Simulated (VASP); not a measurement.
A run of VASP 6.6.1 is set up as follows.

File INCAR:

```
SYSTEM = Rb
  ALGO = Normal
  EDIFF = 1E-6
  ENCUT = 500
  GGA = CA
  GGA_COMPAT = .False.
  ISIF = 2
  ISMEAR = 0
  LASPH = .True.
  LCHARG = .False.
  LREAL = .False.
  LWAVE = .False.
  NBANDS = 10
  NELM = 120
  PREC = Accurate
  SIGMA = 0.05
```

The input KPOINTS:

```
k-points
0
Gamma
  6 6 6
  0 0 0
```

The input POSCAR:

```
Rb
1.0
    4.6726957971     -0.0000000259     -0.0000000448
   -1.5575652413      4.4054598547     -0.0000000448
   -1.5575652413     -2.2027298627      3.8152401868
Rb
1
Direct
    0.0000000000      0.0000000000      0.0000000000
```

Potentials or basis: VASP PAW LDA potentials, release 64 (Rb_sv).

Run with:

```bash
$ cat potpaw_LDA.64/Rb_sv/POTCAR > POTCAR
$ mpirun -np 1 vasp_std > vasp.out
```

Predict the band gap on the k mesh.

zero (an odd number of electrons rules out a gap without spin polarisation).

What does it give for the pressure?

0.0 GPa.

Run time: the LDA single point behind this took 7.3 s (wall time) on one MPI rank of Intel Xeon 8481C. The host was shared, so the time is rough.
